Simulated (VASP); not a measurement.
Write the native input for VASP 6.6.1 that does the following.

* Task: single point
* Functional: PBE
* Dispersion: D3(BJ)
* Potentials or basis: VASP PAW PBE potentials, release 64 (Si)
* Cutoff: 520 eV
* k mesh: 9 × 9 × 1
* Occupations: gaussian, width 0.1 eV
* Spin: no spin polarisation
* Dipole correction: yes
* Further INCAR settings: ALGO = Normal; EDIFF = 1e-06; NBANDS = 16

The structure of Si lies in POSCAR:

```
Si
1.0
    3.8475254770      0.0000000000      0.0000000000
   -1.9237627385      3.3320548047      0.0000000000
    0.0000000000      0.0000000000     18.4415958116
Si
4
Direct
    0.3333333333      0.6666666667      0.2695427205
    0.6666666667      0.3333333333      0.2440135900
    0.0000000000      1.5000000000      0.5228178684
    0.3333333333      1.1666666667      0.4972887379
```

These files were run (other wordings do the same):

INCAR

```
PREC     = Accurate       # precision mode
ENCUT    = 520            # plane-wave cutoff, eV
EDIFF    = 1E-6           # SCF threshold, eV
ISMEAR   = 0              # smearing method
SIGMA    = 0.1            # smearing width, eV
LREAL    = False          # projectors in reciprocal space
LASPH    = True           # aspherical terms in the spheres
NELM     = 80             # most SCF steps
ALGO     = Normal         # electronic algorithm
ISIF     = 2              # what is computed and relaxed
LWAVE    = False          # write WAVECAR
LCHARG   = False          # write CHGCAR
LDIPOL   = True         
IDIPOL   = 3            
DIPOL    = 0.5 0.5 0.383
GGA      = PE             # functional
IVDW     = 12             # dispersion correction
NBANDS   = 16             # bands
```

KPOINTS

```
regular mesh
0
Gamma
  9 9 1
```

Potentials or basis: VASP PAW PBE potentials, release 64 (Si).

Launch:

```console
$ cat potpaw_PBE.64/Si/POTCAR > POTCAR
$ mpirun -np 1 vasp_std > vasp.out
```

It gave:

```yaml
Largest_force: 0.108 eV/Å
Band_gap_on_the_k_mesh: 0.40 eV, direct
Dispersion_energy_per_atom: -0.234 eV
```

It took 110 s on 1 thread of Intel(R) Xeon(R) 6975P-C (Granite Rapids), on a shared host, peak memory 0.36 GiB.
